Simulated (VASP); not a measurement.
Input of a VASP 6.6.1 run:

The input INCAR:

```
ALGO = Normal
EDIFF = 1E-6
ENCUT = 600
GGA = PE
GGA_COMPAT = F
ISIF = 2
ISMEAR = 0
LASPH = T
LCHARG = T
LELF = T
LREAL = F
LVHAR = T
LWAVE = F
NBANDS = 11
NELM = 120
PREC = Accurate
SIGMA = 0.02
```

KPOINTS

```
k-points
0
Gamma
  16 16 16
```

File POSCAR:

```
SiC
1.0
    0.0000000000      1.8663994333      1.8663994333
    1.8663994333      0.0000000000      1.8663994333
    1.8663994333      1.8663994333      0.0000000000
Si C
1 1
Direct
    0.0000000000      0.0000000000      0.0000000000
    0.2500000000      0.2500000000      0.2500000000
```

Potentials or basis: VASP PAW PBE potentials, release 64 (Si, C).

Run with:

```bash
$ cat potpaw_PBE.64/Si/POTCAR potpaw_PBE.64/C/POTCAR > POTCAR
$ mpirun -np 1 vasp_std > vasp.out
```

(1) Predict the band gap on the k mesh.

(2) Estimate the pressure.

## Answers

(1) 0.78 eV (least direct gap 4.80 eV).

(2) 249.4 GPa.

Caveat: the cell stands under pressure; semilocal functionals underestimate gaps, and a narrow one can read as zero.

The PBE single point behind this (2 atoms in its input) took 20 s of wall time on one MPI rank of Intel Xeon 8481C. The host was shared, so the time is rough.
